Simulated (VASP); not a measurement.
A run of VASP 6.6.1 is set up as follows.

INCAR

```
SYSTEM = Ti
  ALGO = Normal
  EDIFF = 1E-6
  ENCUT = 520
  GGA = PE
  ISIF = 2
  ISMEAR = 0
  ISPIN = 2
  LASPH = .True.
  LCHARG = .False.
  LMAXMIX = 4
  LORBIT = 11
  LREAL = .False.
  LWAVE = .False.
  MAGMOM = 0.5
  NBANDS = 16
  NELM = 150
  NUPDOWN = 0.5
  PREC = Accurate
  SIGMA = 0.15
```

KPOINTS

```
k-points
0
Gamma
  20 20 20
  0 0 0
```

The input POSCAR:

```
Ti
1.0
    0.0000000000      2.0559779607      2.0559779607
    2.0559779607      0.0000000000      2.0559779607
    2.0559779607      2.0559779607      0.0000000000
Ti
1
Direct
    0.0000000000      0.0000000000      0.0000000000
```

Potentials or basis: VASP PAW PBE potentials, release 64 (Ti_sv).

Command:

```console
$ cat potpaw_PBE.64/Ti_sv/POTCAR > POTCAR
$ mpirun -np 1 vasp_std > vasp.out
```

Problem. Predict the pressure.

Solution. 0.4 GPa.

Caveat: the total moment is fixed, so each spin has its own Fermi level and the state may be an excited one.

Timing: the PBE single point behind this needed 40 s of wall time on one MPI rank of Intel Xeon 6975P-C (Granite Rapids). The host was shared, so the time is rough.
